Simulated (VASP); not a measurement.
Crystal: Cd2TeO.

```
O Te Cd
1.0
     2.00680    1.15862    6.98660
    -2.00680    1.15862    6.98660
     0.00000   -2.31725    6.98660
O Te Cd
1 1 2
Direct
  0.99888 0.99888 0.99888
  0.50654 0.50654 0.50654
  0.64298 0.64298 0.64298
  0.10160 0.10160 0.10160
```

Base run:

| Property | Result |
| --- | --- |
| Program | VASP 6.6.1 |
| Functional | PBE |
| Potentials or basis | VASP PAW PBE potentials, release 64 (O, Te, Cd) |
| Cutoff | 600 eV |
| k mesh | 6 × 6 × 6 |
| Occupations | fermi-dirac, width 0.02 eV |
| Spin | no spin polarisation |

Its results: band gap on the k mesh zero (bands 18 and 19 overlap by 0.38 eV); pressure 2.2 GPa; largest force 0.187 eV/Å.

The run is repeated on the same cell with these changes: functional from PBE to r2SCAN; cutoff from 600 eV to 660 eV. What comes out?

Band gap on the k mesh zero (bands 18 and 19 overlap by 0.39 eV); pressure 0.4 GPa; largest force 0.103 eV/Å.

Caveats: semilocal functionals underestimate gaps, so a narrow gap can read as zero; spin-orbit coupling is left out, which moves the levels of the heavy elements; the PAW data sets were made with another functional, which shifts forces and pressure a little (at least some runs).

Wall-clock times with 4 atoms in the input: PBE single point, 2 min; r2SCAN single point, 9.2 min. They ran on one MPI rank of Intel Xeon 6975P-C (Granite Rapids). Launch command: `mpirun -np 1 vasp_std > vasp.out`. This isn't a like-for-like benchmark. The hosts were shared with other jobs, which can slow a run.
